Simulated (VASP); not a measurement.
Input of a VASP 6.6.1 run:

The input INCAR:

```
SYSTEM = BaZrO3
PREC     = Accurate       ! precision mode
ENCUT    = 600            ! plane-wave cutoff, eV
EDIFF    = 1E-6           ! SCF threshold, eV
ISMEAR   = 0              ! smearing method
SIGMA    = 0.1            ! smearing width, eV
LREAL    = .False.        ! projectors in reciprocal space
LASPH    = .True.         ! aspherical terms in the spheres
NELM     = 120            ! most SCF steps
ALGO     = Normal         ! electronic algorithm
ISIF     = 2              ! what is computed and relaxed
LWAVE    = .False.        ! write WAVECAR
LCHARG   = .False.        ! write CHGCAR
GGA      = PE             ! functional
NBANDS   = 28             ! bands
GGA_COMPAT= .False.
```

Contents of KPOINTS:

```
Automatic mesh
0
Gamma
  4 4 4
  0 0 0
```

Contents of POSCAR:

```
BaZrO3
1.0
    4.2123870800      0.0000000000      0.0000000000
    0.0000000000      4.2123870800      0.0000000000
    0.0000000000      0.0000000000      4.2123870800
Ba Zr O
1 1 3
Direct
    0.0000000000      0.0000000000      0.0000000000
    0.5000000000      0.5000000000      0.5000000000
    0.5000000000      0.0000000000      0.5000000000
    0.5000000000      0.5000000000      0.0000000000
    0.0000000000      0.5000000000      0.5000000000
```

Potentials or basis: VASP PAW PBE potentials, release 64 (Ba_sv, Zr_sv, O).

Run with:

```bash
$ cat potpaw_PBE.64/Ba_sv/POTCAR potpaw_PBE.64/Zr_sv/POTCAR potpaw_PBE.64/O/POTCAR > POTCAR
$ mpirun -np 1 vasp_std > vasp.out
```

**Question.** Estimate the pressure.

**Answer.** 2.5 GPa.

**Question.** Predict the band gap on the k mesh.

**Answer.** 3.15 eV (least direct gap 3.39 eV).

Caveat: spin-orbit coupling is left out, which moves the levels of the heavy elements. A k mesh can miss the band edges.

Cost: the PBE single point behind this (5 atoms in its input) took 50 s of wall time on one MPI rank of Intel Xeon 8481C. The host was shared with other jobs.
